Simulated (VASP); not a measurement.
Cs, 1 atom in the cell. Symmetry: Im-3m, No. 229, cubic system. The conventional cell has a = 6.005 Å, b = 6.005 Å, c = 6.005 Å, α = 90.00°, β = 90.00°, γ = 90.00°. 

| Item | Value |
| --- | --- |
| Program | VASP 6.6.1 |
| Task | single point |
| Functional | PBEsol |
| Potentials or basis | VASP PAW PBE potentials, release 64 (Cs_sv) |
| Cutoff | 500 eV |
| k mesh | 12 × 12 × 12 |
| Occupations | gaussian, width 0.1 eV |
| Spin | no spin polarisation |
| Dipole correction | no |
| Further INCAR settings | ALGO = Normal; EDIFF = 1e-06; NBANDS = 10 |

Potentials or basis: VASP PAW PBE potentials, release 64 (Cs_sv).

Launch:

```console
$ cat potpaw_PBE.64/Cs_sv/POTCAR > POTCAR
$ mpirun -np 1 vasp_std > vasp.out
```

Hardware: 1 thread of Intel Xeon 8481C (shared host).

**Question.** How long does it take, and how much memory?

**Answer.** It took 26 s on 1 thread of Intel Xeon 8481C, on a shared host, peak memory 0.26 GiB. Counts: scf iterations 10, k points 72.
